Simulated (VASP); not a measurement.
Write the native input for VASP 6.6.1 that does the following.

* Task: single point
* Functional: PBE
* Potentials or basis: VASP PAW PBE potentials, release 64 (Ti_sv, Si, Ge_d)
* Cutoff: 500 eV
* k mesh: 6 × 6 × 2
* Occupations: gaussian, width 0.1 eV
* Spin: collinear spin
* Starting moments: [1.0, 1.0, 0.0, 0.0, 0.0] μB
* Dipole correction: no
* Further INCAR settings: ALGO = Normal; EDIFF = 1e-06; NBANDS = 40

The structure of Ti2SiGe2 lies in POSCAR:

```
Ti2SiGe2
1.0
    2.9899148990      0.0000000000      0.0000000000
   -1.4949574495      2.5893422577      0.0000000000
    0.0000000000      0.0000000000     10.6919155831
Ti Si Ge
2 1 2
Direct
    0.3333333333      0.6666666667      0.1933599252
    0.6666666667      0.3333333333      0.8066400748
    0.0000000000      0.0000000000      0.0000000000
    0.0000000000      0.0000000000      0.3834906160
    0.0000000000      0.0000000000      0.6165093840
```

The cell was generated, and may not be a known phase.

The input as run:

INCAR

```
SYSTEM = Ti2SiGe2
  ALGO = Normal
  EDIFF = 1E-6
  ENCUT = 500
  GGA = PE
  GGA_COMPAT = .FALSE.
  ISIF = 2
  ISMEAR = 0
  ISPIN = 2
  LASPH = .TRUE.
  LCHARG = .TRUE.
  LELF = .TRUE.
  LMAXMIX = 4
  LORBIT = 11
  LREAL = .FALSE.
  LVHAR = .TRUE.
  LWAVE = .FALSE.
  MAGMOM = 1 1 0 0 0
  NBANDS = 40
  NELM = 200
  PREC = Accurate
  SIGMA = 0.1
```

KPOINTS

```
k-points
0
G
  6 6 2
  0 0 0
```

Potentials or basis: VASP PAW PBE potentials, release 64 (Ti_sv, Si, Ge_d).

The run is started by

```console
$ cat potpaw_PBE.64/Ti_sv/POTCAR potpaw_PBE.64/Si/POTCAR potpaw_PBE.64/Ge_d/POTCAR > POTCAR
$ mpirun -np 1 vasp_std > vasp.out
```

It gave:

| Quantity | Value |
| --- | --- |
| Pressure | 0.1 GPa |
| Largest force | 0.021 eV/Å |
| Band gap on the k mesh | zero (filled and empty bands overlap) |
| Net moment | 0.00 μB per cell |
| Valence electrons inside the program's atomic spheres | Ti 10.30; Si 1.63; Ge 12.35 |

Caveat: the k points lie up to 0.40 Å⁻¹ apart, too coarse for converged energies and pressures of a metal.

It took 5.1 min on 1 thread of Intel Xeon 8481C, with other jobs on the host, peak memory 0.27 GiB.
